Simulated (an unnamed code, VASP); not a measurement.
# NiC in VASP and in the unnamed code

```xyz
8
Lattice="4.7112 0.0000 0.0000 0.0000 4.7112 0.0000 0.0000 0.0000 2.3556" Properties=species:S:1:pos:R:3 pbc="T T T"
Ni    0.0160   -0.0395    0.0371
Ni   -0.0084    2.3545    0.0822
Ni    2.3978   -0.0230    0.0860
Ni    2.3609    2.3585    0.0534
C     1.1616    1.1631    1.2367
C     1.1616    3.5528    1.1535
C     3.5636    1.2162    1.2021
C     3.5051    3.5491    1.2377
```

Alike in both runs: task single point; functional PBE; k mesh 1 × 1 × 1; collinear spin.

|  | VASP | unnamed code |
| --- | --- | --- |
| version | VASP 6.6.1 | unnamed-code development build ahead of 0.2.0 |
| potentials or method | VASP PAW PBE potentials, release 64 (Ni, C) | plane waves, scalar-relativistic |
| plane-wave cutoff (eV) | 600 | 1400 |
| occupations | fermi-dirac, width 0.1 eV | fermi-dirac |

```tsv
	VASP	unnamed code	unnamed code less VASP
net moment per atom (μB)	0.00	0.50	+0.502
size of the moment on the site where the two differ most (μB)	0.00	0.65	+0.650
```

The net moments are unlike, so the other rows may belong to different states. Site moments also hang on the region over which each program counts them. The unnamed code's warnings: seeded moment not kept, stability check not made.

The k mesh is coarse, so the values compare programs but aren't converged.
